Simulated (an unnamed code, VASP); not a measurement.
**One calculation of GaAs, two programs**

```xyz
2
Lattice="0.0000 2.8366 2.8012 2.8366 0.0000 2.8012 2.8366 2.8366 0.0000" Properties=species:S:1:pos:R:3 pbc="T T T"
Ga    0.0000    0.0000    0.0000
As    1.4183    1.4183    1.4006
```

Change from the starting cell: strained cell.

Alike in both runs: functional PBEsol; k mesh 10 × 10 × 10; occupations gaussian, width 0.02 eV; no spin polarisation.

The unnamed code relaxed the structure, and its values are those at the end. VASP's run is a single point on that final structure, the one shown.

|  | VASP | unnamed code |
| --- | --- | --- |
| version | VASP 6.6.1 | unnamed code |
| potentials or method | VASP PAW PBE potentials, release 64 (Ga_d, As) | scalar-relativistic, plane waves, PAW |
| plane-wave cutoff (eV) | 500 | 600 |
| valence electrons in the cell | 18 | 28 |

|  | VASP | unnamed code | unnamed code less VASP |
| --- | --- | --- | --- |
| gap on the k mesh at the Fermi level (eV) | 0.42 | 0.41 | -0.014 |
| least direct gap on the mesh (eV) | 0.42 | 0.41 | -0.014 |
| pressure (GPa) | 0.5 | 0.4 | -0.15 |

VASP's potentials were made for PBE, not for PBEsol. VASP's potentials hold 18 valence electrons a cell and the unnamed code's 28, so a difference there can come from the potentials and not from the codes. The unnamed code's warnings: stress scf threshold loose.

How long it took:

|  | unnamed code | VASP |
| --- | --- | --- |
| wall time | 4.4 s | not given |
| run on | 4 threads | 1 core |
| processor | Arm Neoverse V2 | Intel Xeon 8259CL |
| launch command | `dft run input.yaml --threads 4 --pin off --max-ram 8192MiB --backend cpu --events-out ev --progress --plain --runs-dir out` | `mpirun -np 1 vasp_std > vasp.out` |

Each run was timed once on a host shared with other jobs, which can slow it. The unnamed code's time covers its whole relaxation. The unnamed code was a development build.
